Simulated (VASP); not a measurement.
Write the native input for VASP 6.6.1 that does the following.

```
Task                   : relaxation of cell and atoms
Functional             : PBE
Potentials or basis    : VASP PAW PBE potentials, release 64 (Ge_d, O, S)
Cutoff                 : 700 eV
k mesh                 : 12 × 12 × 1
Occupations            : fermi-dirac, width 0.02 eV
Spin                   : no spin polarisation
Dipole correction      : yes
Further INCAR settings : ALGO = Normal; EDIFF = 1e-07; NELMDL = -8; IBRION = 2; EDIFFG = -0.005; NSW = 80; ISIF = 3
```

The structure of GeSO lies in POSCAR:

```
GeSO
1.0
    2.6702385000      0.0000000000      0.0000000000
   -1.3351192500      2.3124943752      0.0000000000
    0.0000000000      0.0000000000     18.0000000000
Ge O S
1 1 1
Direct
    0.3333333333      0.6666666667      0.5000000000
    0.6666666667      0.3333333333      0.5724211667
    0.6666666667      0.3333333333      0.4275788333
```

The input as run:

INCAR

```
PREC = Accurate ; ENCUT = 700
EDIFF = 1E-7 ; ISMEAR = -1
SIGMA = 0.02 ; LREAL = F
LASPH = T ; NELM = 120
ALGO = Normal ; ISIF = 3
LWAVE = F ; LCHARG = F
LDIPOL = T ; IDIPOL = 3
DIPOL = 0.5 0.5 0.500 ; GGA = PE
IBRION = 2 ; NSW = 80
EDIFFG = -0.005 ; GGA_COMPAT = F
NELMIN = 4 ; NELMDL = -8
LATTICE_CONSTRAINTS = .TRUE. .TRUE. .FALSE.
```

KPOINTS

```
Automatic mesh
0
Gamma
  12 12 1
```

Potentials or basis: VASP PAW PBE potentials, release 64 (Ge_d, O, S).

Launch:

```sh
$ cat potpaw_PBE.64/Ge_d/POTCAR potpaw_PBE.64/O/POTCAR potpaw_PBE.64/S/POTCAR > POTCAR
$ mpirun -np 1 vasp_std > vasp.out
```

It gave:

| Property | Result |
| --- | --- |
| Relaxed cell | a = 3.121 Å, b = 3.121 Å, c = 18.000 Å, α = 90.00°, β = 90.00°, γ = 120.00° |
| Space group after relaxing (to 0.1 Å) | P3m1 (No. 156) |
| Energy gained by relaxing | 1459.2 meV/atom |
| Ionic steps | 15 |
| Largest force after relaxing | 0.004 eV/Å |
| Band gap on the k mesh | zero (bands 13 and 14 overlap by 0.16 eV) |

Caveat: the relaxation moved the vacuum too, so the length across it says nothing of the material.

Run time: 7.1 min on 1 thread of Intel(R) Xeon(R) 6975P-C (Granite Rapids), on a shared host, peak memory 0.34 GiB.
